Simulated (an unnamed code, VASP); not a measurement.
## PbS: VASP beside the unnamed code

Contents of INCAR:

```
  ALGO = Normal
  EDIFF = 1E-6
  EDIFFG = -0.005
  ENCUT = 600
  GGA = PE
  IBRION = 2
  ISIF = 3
  ISMEAR = -1
  LASPH = True
  LCHARG = False
  LREAL = False
  LWAVE = False
  NELM = 80
  NSW = 100
  PREC = Accurate
  SIGMA = 0.03
```

KPOINTS

```
k-points
0
Gamma
  11 11 11
```

Contents of POSCAR:

```
PbS
1.0
    0.0000000000      3.1101171986      3.1101171986
    3.1101171986      0.0000000000      3.1101171986
    3.1101171986      3.1101171986      0.0000000000
Pb S
1 1
Direct
    0.0000000000      0.0000000000      0.0000000000
    0.2500000000      0.2500000000      0.2500000000
```

Input for the unnamed code:

```yaml
crystal:
  lattice:
    - [0.0, 3.1101171986, 3.1101171986]
    - [3.1101171986, 0.0, 3.1101171986]
    - [3.1101171986, 3.1101171986, 0.0]
  atoms:
    - { symbol: Pb, position: [0.0, 0.0, 0.0] }
    - { symbol: S, position: [0.25, 0.25, 0.25] }
kpoints:
  mp_grid: { grid: [11, 11, 11] }
scf:
  occupations: { method: fermi_dirac, width: 0.03 }
hamiltonian:
  xc: pbe
  pseudopotentials: { kind: paw }
output:
  forces: true
  stress: true
relax:
  f_tol: 0.005
  max_steps: 80
  cell: {}
```

Alike in both runs: task relaxation of cell and atoms; functional PBE; k mesh 11 × 11 × 11; occupations fermi-dirac, width 0.03 eV; no spin polarisation.

```csv
,VASP,unnamed code
version,VASP 6.6.1,unnamed code
potentials or method,"VASP PAW PBE potentials, release 64 (Pb_d, S)","PAW with the unnamed code's default frozen-core files, scalar-relativistic"
plane-wave cutoff (eV),600,420
valence electrons in the cell,20,20
```

VASP gave:

| Quantity | Value |
| --- | --- |
| relaxed volume (Å³/atom) | 36.66 |
| relaxed cell length with the largest relative difference (Å) | 4.698 |

Estimate the unnamed code's values.

relaxed volume (Å³/atom): 36.67; relaxed cell length with the largest relative difference (Å): 4.698.

Spin-orbit coupling is off throughout. Noted on VASP's run: the volume moved by over 15 %.
